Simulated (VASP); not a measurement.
# GaSiTe2 (P1) in VASP: a series of runs

The runs below take GaSiTe2 through single point, with r2SCAN.

Everything below comes from runs of VASP 6.6.1. Logs are shortened: lines on timing, memory, paths and dates and some standing lists are left out, and cuts for length are marked.

**1. The cell of the first run**

The typed cell holds 8 atoms: a = 6.655 Å, b = 6.754 Å, c = 6.645 Å, α = 105.99°, β = 121.73°, γ = 58.76°.

**2. Single point, r2SCAN**

The input, POSCAR:

```
GaSiTe2
1.0
    0.0025015500     -0.1401555500      6.6534248500
    4.0775406100     -4.1638894200      3.4142910600
    3.9878021800      4.0766515400     -3.4112197500
Ga Te Si
2 4 2
Direct
    0.7282330000      0.4777830000      0.4812900000
    0.2650550000      0.5064920000      0.5175780000
    0.6666620000      0.5034440000      0.8324480000
    0.1587190000      0.1787940000      0.5067560000
    0.2937540000      0.5029670000      0.1336780000
    0.8503930000      0.7979890000      0.5122250000
    0.3085020000      0.9652560000      0.0352690000
    0.7495940000      0.9881610000      0.9577480000
```

The input, INCAR.step1:

```
PREC = Accurate
ENCUT = 520
ISMEAR = -1
SIGMA = 0.1
LREAL = False
LASPH = True
NELM = 100
NBANDS = 39
GGA = PE
ALGO = Normal
EDIFF = 1E-4
LWAVE = True
LCHARG = False
```

The input, INCAR.step2:

```
PREC = Accurate
ENCUT = 520
EDIFF = 1E-7
ISMEAR = -1
SIGMA = 0.1
LREAL = False
LASPH = True
NELM = 100
ALGO = Normal
ISIF = 2
LWAVE = False
LCHARG = True
METAGGA = R2SCAN
LMIXTAU = True
LELF = True
LVHAR = True
NBANDS = 39
ISTART = 1
```

The input, KPOINTS:

```
Automatic mesh
0
Gamma
  4 3 3
  0 0 0.5
```

Potentials or basis: VASP PAW PBE potentials, release 64 (Ga_d, Te, Si).

Started as:

```
$ cat potpaw_PBE.64/Ga_d/POTCAR potpaw_PBE.64/Te/POTCAR potpaw_PBE.64/Si/POTCAR > POTCAR
$ cp INCAR.step1 INCAR
$ mpirun -np 1 vasp_std > vasp.out
$ cp INCAR.step2 INCAR
$ mpirun -np 1 vasp_std > vasp.out
```

OUTCAR:

```text
PREC = Accurate
   ENCUT = 520
   EDIFF = 1E-7
   ISMEAR = -1
   LREAL = False
   LASPH = True
   NELM = 100
   ISIF = 2
   METAGGA = R2SCAN
   ISTART = 1

 ion  position               nearest neighbor table
   1  0.728  0.478  0.481-   4 2.45   3 2.52   5 2.53   6 2.60
   2  0.265  0.506  0.518-   3 2.37   6 2.41   4 2.62   5 2.65
   3  0.667  0.503  0.832-   2 2.37   1 2.52   7 3.25   8 3.41   5 3.55
   4  0.159  0.179  0.507-   1 2.45   2 2.62   8 3.25   6 3.58
   5  0.294  0.503  0.134-   1 2.53   2 2.65   8 3.25   3 3.55
   6  0.850  0.798  0.512-   2 2.41   1 2.60   8 3.16   7 3.17   4 3.58
   7  0.309  0.965  0.035-   6 3.17   3 3.25
   8  0.750  0.988  0.958-   6 3.16   5 3.25   4 3.25   3 3.41

  LATTYP: Found a triclinic cell.
 ALAT       =     6.4753701398
 B/A-ratio  =     1.2456145342
 C/A-ratio  =     1.0277252440
 COS(alpha) =     0.0009843557
 COS(beta)  =     0.4880155198
 COS(gamma) =     0.6098073700

  Lattice vectors:

 A1 = (  -3.9903037300,  -3.9364959900,  -3.2422051000)
 A2 = (  -8.0653427900,   0.0872378800,  -0.0030713100)
 A3 = (  -0.0025015500,   0.1401555500,  -6.6534248500)

Analysis of symmetry for initial positions (statically):
=====================================================================
 Subroutine PRICEL returns:
 Original cell was already a primitive cell.

 Routine SETGRP: Setting up the symmetry group for a
 triclinic supercell.

 Subroutine GETGRP returns: Found  1 space group operations
 (whereof  1 operations were pure point group operations)
 out of a pool of  2 trial point group operations.

The static configuration has the point symmetry C_1 .

Analysis of symmetry for dynamics (positions and initial velocities):
=====================================================================
 Subroutine PRICEL returns:
 Original cell was already a primitive cell.

 Routine SETGRP: Setting up the symmetry group for a
 triclinic supercell.

 Subroutine GETGRP returns: Found  1 space group operations
 (whereof  1 operations were pure point group operations)
 out of a pool of  2 trial point group operations.

The dynamic configuration has the point symmetry C_1 .

 Subroutine INISYM returns: Found  1 space group operations
 (whereof  1 operations are pure point group operations),
 and found     1 'primitive' translations

----------------------------------------------------------------------------------------

                                     Primitive cell

  volume of cell :     217.2195

  direct lattice vectors                    reciprocal lattice vectors
     0.002501550 -0.140155550  6.653424850     0.001312345  0.126714713  0.152967308
     4.077540610 -4.163889420  3.414291060     0.122666682 -0.122185520 -0.002619979
     3.987802180  4.076651540 -3.411219750     0.125336794  0.124855601  0.002582981

  length of vectors
     6.654901357  6.754383463  6.645154188     0.198638712  0.173156809  0.176931921

  position of ions in fractional coordinates (direct lattice)
     0.728233000  0.477783000  0.481290000
     0.265055000  0.506492000  0.517578000
     0.666662000  0.503444000  0.832448000
     0.158719000  0.178794000  0.506756000
     0.293754000  0.502967000  0.133678000
     0.850393000  0.797989000  0.512225000
     0.308502000  0.965256000  0.035269000
     0.749594000  0.988161000  0.957748000

  ion indices of the primitive-cell ions
   primitive index   ion index
                 1           1
                 2           2
                 3           3
                 4           4
                 5           5
                 6           6
                 7           7
                 8           8

----------------------------------------------------------------------------------------

 KPOINTS: Automatic mesh

Automatic generation of k-mesh.
 Grid dimensions read from file:
 generate k-points for:    4    3    3

 Generating k-lattice:

  Cartesian coordinates                     Fractional coordinates (reciprocal lattice)
     0.000328086  0.031678678  0.038241827     0.250000000  0.000000000  0.000000000
     0.040888894 -0.040728507 -0.000873326    -0.000000000  0.333333333  0.000000000
     0.041778931  0.041618534  0.000860994     0.000000000  0.000000000  0.333333333

  Length of vectors
     0.049659678  0.057718936  0.058977307

  Shift w.r.t. Gamma in fractional coordinates (k-lattice)
     0.000000000  0.000000000  0.500000000

 Subroutine IBZKPT returns following result:
 ===========================================

 Found     19 irreducible k-points:

 Following reciprocal coordinates:
            Coordinates               Weight
 -0.000000 -0.000000  0.166667      2.000000
  0.250000 -0.000000  0.166667      2.000000
  0.500000 -0.000000  0.166667      2.000000
 -0.250000  0.000000  0.166667      2.000000
  0.000000  0.333333  0.166667      2.000000
  0.250000  0.333333  0.166667      2.000000
[... 11 lines left out ...]
  0.500000  0.333333  0.500000      2.000000
 -0.250000  0.333333  0.500000      2.000000
   k-points           NKPTS =     19   k-points in BZ     NKDIM =     19   number of bands    NBANDS=     39
   number of dos      NEDOS =    301   number of ions     NIONS =      8
   total plane-waves  NPLWV = 125000
   dimension x,y,z NGX =    50 NGY =   50 NGZ =   50
   dimension x,y,z NGXF=   100 NGYF=  100 NGZF=  100
   ions per type =               2   4   2
   NGX,Y,Z   is equivalent  to a cutoff of  12.49, 12.31, 12.51 a.u.
   NGXF,Y,Z  is equivalent  to a cutoff of  24.98, 24.61, 25.02 a.u.
 SYSTEM =  unknown system
   PREC   = accura    normal or accurate (medium, high low for compatibility)
   ISTART =      1    job   : 0-new  1-cont  2-samecut
   ICHARG =      0    charge: 1-file 2-atom 10-const
   ISPIN  =      1    spin polarized calculation?
   LNONCOLLINEAR =      F non collinear calculations
   LSORBIT =      F    spin-orbit coupling
   LASPH  =      T    aspherical Exc in radial PAW
   ENCUT  =  520.0 eV  38.22 Ry    6.18 a.u.  12.37 12.56 12.36*2*pi/ulx,y,z
   NELM   =    100;   NELMIN=  2; NELMDL=  0     # of ELM steps
   EDIFF  = 0.1E-06   stopping-criterion for ELM
   LREAL  =      F    real-space projection
   EDIFFG = 0.1E-05   stopping-criterion for IOM
   NSW    =      0    number of steps for IOM
   IBRION =     -1    ionic relax: 0-MD 1-quasi-New 2-CG
   NFREE  =      0    steps in history (QN), initial steepest desc. (CG)
   ISIF   =      2    stress and relaxation
   ISYM   =      2    0-nonsym 1-usesym 2-fastsym
   POTIM  = 0.5000    time-step for ionic-motion
   TEBEG  =    0.0;   TEEND  =   0.0 temperature during run
   PSTRESS=    0.0 pullay stress
   NELECT =      58.0000    total number of electrons
   NUPDOWN=      -1.0000    fix difference up-down
   EMIN   =  10.00;   EMAX   =-10.00  energy-range for DOS
   EFERMI =   0.00;   METHOD = LEGACY
   ISMEAR =    -1;   SIGMA  =   0.10  broadening in eV -4-tet -1-fermi 0-gaus
   EFERMI_NEDOS =   21; number of points for ismear=-14 and -15
   IALGO  =     38    algorithm
   IMIX   =      4    mixing-type and parameters
     AMIX     =   0.40;   BMIX     =  1.00
     AMIX_MAG =   1.60;   BMIX_MAG =  1.00
  volume/ion in A,a.u.               =      27.15       183.23
  Fermi-wavevector in a.u.,A,eV,Ry     =   1.054188  1.992126 15.120311  1.111311
  Thomas-Fermi vector in A             =   2.189338
   LORBIT       =      0    0 simple, 1 ext, 2 COOP (PROOUT), +10 PAW based schemes
   METAGGA = R2SCAN    functional components
   LHFCALC =     F    Hartree Fock is set to
   AEXX    =    0.0000 exact exchange contribution
   IVDW    =     0    specifies the selected vdW correction
   LEPSILON=     F    determine dielectric tensor
   LRPA    =     F    only Hartree local field effects (RPA)
 non-spin polarized calculation
  energy-cutoff  :      520.00
  volume of cell :      217.22
 maximum number of plane-waves:      5865
 NGX is ok and might be reduce to    50
   NGX = 25   NGY = 25   NGZ = 25

 number of electron      58.0000006 magnetization

 Free energy of the ion-electron system (eV)
  ---------------------------------------------------
  ext. energy  EPLUGINS =         0.00000000
  ---------------------------------------------------
  free energy    TOTEN  =      -138.64123276 eV

  energy without entropy =     -138.52037207  energy(sigma->0) =     -138.58080241

 E-fermi :   6.0071     XC(G=0):  -9.9628

 val. band max:        6.0017985482   @ k =   0.0000  -0.0000   0.5000
 cond. band min:       6.0471911289   @ k =   0.5000  -0.3333   0.1667
 fundamental gap:      0.0453925807
 Fermi energy:         6.0070670275

 k-point     1 :      -0.0000   -0.0000    0.1667
  band No.  band energies     occupation
      1     -10.4897      2.00000
      2     -10.4584      2.00000
      3     -10.3727      2.00000
      4     -10.3230      2.00000
      5     -10.2755      2.00000
      6     -10.2590      2.00000
[... 31 lines left out ...]
     38      10.4880      0.00000
     39      10.8459      0.00000

 k-point     2 :       0.2500   -0.0000    0.1667
  band No.  band energies     occupation
      1     -10.4851      2.00000
      2     -10.4495      2.00000
      3     -10.3559      2.00000
      4     -10.3166      2.00000
      5     -10.2852      2.00000
      6     -10.2641      2.00000
[... 31 lines left out ...]
     38       9.9863      0.00000
     39      10.3911      0.00000

 k-point     3 :       0.5000   -0.0000    0.1667
  band No.  band energies     occupation
      1     -10.4810      2.00000
      2     -10.4390      2.00000
      3     -10.3387      2.00000
      4     -10.3080      2.00000
      5     -10.2980      2.00000
      6     -10.2649      2.00000
[... 31 lines left out ...]
     38       9.8308      0.00000
     39      10.3092      0.00000

 k-point     4 :      -0.2500    0.0000    0.1667
  band No.  band energies     occupation
      1     -10.4858      2.00000
      2     -10.4491      2.00000
      3     -10.3562      2.00000
      4     -10.3183      2.00000
      5     -10.2853      2.00000
      6     -10.2643      2.00000
[... 31 lines left out ...]
     38      10.4362      0.00000
     39      10.9725      0.00000
[... 544 lines left out ...]
     38      10.1778      0.00000
     39      10.3267      0.00000

 k-point    18 :       0.5000    0.3333    0.5000
  band No.  band energies     occupation
      1     -10.4811      2.00000
      2     -10.4392      2.00000
      3     -10.3385      2.00000
      4     -10.3082      2.00000
      5     -10.2983      2.00000
      6     -10.2654      2.00000
[... 31 lines left out ...]
     38      10.0842      0.00000
     39      10.4278      0.00000

 k-point    19 :      -0.2500    0.3333    0.5000
  band No.  band energies     occupation
      1     -10.4851      2.00000
      2     -10.4490      2.00000
      3     -10.3553      2.00000
      4     -10.3148      2.00000
      5     -10.2855      2.00000
      6     -10.2638      2.00000
[... 31 lines left out ...]
     38       9.4740      0.00000
     39       9.8749      0.00000

------------------------ aborting loop because EDIFF is reached ----------------------------------------

  FORCE on cell =-STRESS in cart. coord.  units (eV):
  Direction    XX          YY          ZZ          XY          YZ          ZX
  --------------------------------------------------------------------------------------
  -------------------------------------------------------------------------------------
  Total        6.3087064      6.0567911      6.0850033     -0.3206365      4.2453461     -0.9528211
  in kB       46.5320434     44.6739547     44.8820440     -2.3649650     31.3130169     -7.0278608
  external PRESSURE =      45.3626807 kB  Pullay stress =       0.0000000 kB

 VOLUME and BASIS-vectors are now :
 -----------------------------------------------------------------------------
  energy-cutoff  :      520.00
  volume of cell :      217.22
      direct lattice vectors                 reciprocal lattice vectors
     0.002501550 -0.140155550  6.653424850     0.001312345  0.126714713  0.152967308
     4.077540610 -4.163889420  3.414291060     0.122666682 -0.122185520 -0.002619979
     3.987802180  4.076651540 -3.411219750     0.125336794  0.124855601  0.002582981

 POSITION                                       TOTAL-FORCE (eV/Angst)
 -----------------------------------------------------------------------------------
      3.86929     -0.12945      4.83475         0.393748     -0.696863      0.112603
      4.12990     -0.03614      1.72726        -2.227522     -0.373669     -0.487453
      5.37412      1.20388      3.31483         2.138831      2.030565      0.720477
      2.75028      1.29914     -0.06218        -1.931424      1.831054      1.264776
      2.58468     -1.59051      3.21574        -0.426537     -0.525939     -0.302899
      5.29861     -1.35376      6.63528         2.168973     -2.486426     -1.905567
      4.07729     -3.91868      5.22795         0.117972      0.270658      0.545795
      7.85045     -0.31525      5.09415        -0.234042     -0.049380      0.052268
 -----------------------------------------------------------------------------------
    total drift:                                0.007247     -0.010550      0.006271

  FREE ENERGIE OF THE ION-ELECTRON SYSTEM (eV)
  ---------------------------------------------------
  free  energy   TOTEN  =      -138.6412327576 eV

  energy  without entropy=     -138.5203720685  energy(sigma->0) =     -138.58080241
```

Run time: 18 min. Hardware: 1 thread of Intel Xeon Platinum 8259CL at 2.50GHz (Skylake/Cascade Lake), shared host; peak memory 0.43 GiB.

Results:

* Free energy: -138.6412 eV
* Pressure: 4.5 GPa
* Largest force: 3.810 eV/Å
* Band gap on the k mesh: zero (band 29 reaches 6.72 eV, above the bottom of band 30 at 5.86 eV)

Forces on the atoms (eV/Å):
```
Ga   0.394 -0.697  0.113
Ga  -2.228 -0.374 -0.487
Te   2.139  2.031  0.720
Te  -1.931  1.831  1.265
Te  -0.427 -0.526 -0.303
Te   2.169 -2.486 -1.906
Si   0.118  0.271  0.546
Si  -0.234 -0.049  0.052
```

Stress tensor (GPa, compression positive):
```
 4.65 -0.24 -0.70
-0.24  4.47  3.13
-0.70  3.13  4.49
```

Levels at points of the mesh, in eV from the Fermi level:
| k point | band 27 | band 28 | band 29 | band 30 | band 31 | band 32 |
| --- | --- | --- | --- | --- | --- | --- |
| (0.00, 0.00, 0.50) | -1.83 | -1.37 | -0.36 | -0.01 | 0.07 | 0.42 |
| (0.50, 0.00, 0.50) | -2.10 | -1.73 | 0.08 | 0.50 | 0.65 | 0.84 |

Caveat: the k points lie up to 0.37 Å⁻¹ apart; the PAW data sets were made with another functional, which shifts forces and pressure a little; spin-orbit coupling is left out, which moves the levels of the heavy elements.

**3. Single point, r2SCAN**

POSCAR is that of step 2.

The input, INCAR.step1:

```
SYSTEM = GaSiTe2
PREC = Accurate
ENCUT = 520
ISMEAR = -5
SIGMA = 0.1
LREAL = .FALSE.
LASPH = .TRUE.
NELM = 100
NBANDS = 39
ISYM = 0
GGA = PE
ALGO = Normal
EDIFF = 1E-4
LWAVE = .TRUE.
LCHARG = .FALSE.
```

The input, INCAR.step2:

```
SYSTEM = GaSiTe2
PREC = Accurate
ENCUT = 520
EDIFF = 1E-6
ISMEAR = -5
SIGMA = 0.1
LREAL = .FALSE.
LASPH = .TRUE.
NELM = 100
ALGO = Normal
ISIF = 2
LWAVE = .FALSE.
LCHARG = .FALSE.
METAGGA = R2SCAN
LMIXTAU = .TRUE.
NBANDS = 39
ISYM = 0
ISTART = 1
```

KPOINTS is that of step 2.

Potentials or basis: VASP PAW PBE potentials, release 64 (Ga_d, Te, Si).

Started as:

```
$ cat potpaw_PBE.64/Ga_d/POTCAR potpaw_PBE.64/Te/POTCAR potpaw_PBE.64/Si/POTCAR > POTCAR
$ cp INCAR.step1 INCAR
$ mpirun -np 1 vasp_std > vasp.out
$ cp INCAR.step2 INCAR
$ mpirun -np 1 vasp_std > vasp.out
```

Wall time 14 min (1 thread of Intel Xeon Platinum 8259CL at 2.50GHz (Skylake/Cascade Lake), shared host); peak memory 0.43 GiB.

Results (log left out):

| Property | Result |
| --- | --- |
| Free energy | -138.5836 eV |
| Pressure | 4.5 GPa |
| Largest force | 3.827 eV/Å |
| Band gap on the k mesh | zero (band 29 reaches 6.73 eV, above the bottom of band 30 at 5.86 eV) |

Forces on the atoms (eV/Å):
```
Ga   0.413 -0.695  0.115
Ga  -2.225 -0.369 -0.497
Te   2.209  2.031  0.689
Te  -1.967  1.849  1.288
Te  -0.468 -0.581 -0.289
Te   2.170 -2.495 -1.927
Si   0.075  0.318  0.638
Si  -0.207 -0.058 -0.017
```

Stress tensor (GPa, compression positive):
```
 4.64 -0.19 -0.92
-0.19  4.55  3.08
-0.92  3.08  4.37
```

Levels at points of the mesh, in eV from the Fermi level:
```tsv
k point	band 26	band 27	band 28	band 29	band 30	band 31	band 32	band 33
(0.00, 0.00, 0.50)	-2.39	-1.87	-1.40	-0.40	-0.04	0.03	0.39	2.21
(0.50, 0.00, 0.50)	-2.38	-2.14	-1.77	0.05	0.46	0.61	0.81	1.53
```

Caveat: the k points lie up to 0.37 Å⁻¹ apart; the PAW data sets were made with another functional, which shifts forces and pressure a little; spin-orbit coupling is left out, which moves the levels of the heavy elements; tetrahedron occupations give inexact forces and stress in metals.

(Continued in part 2 of 2.)
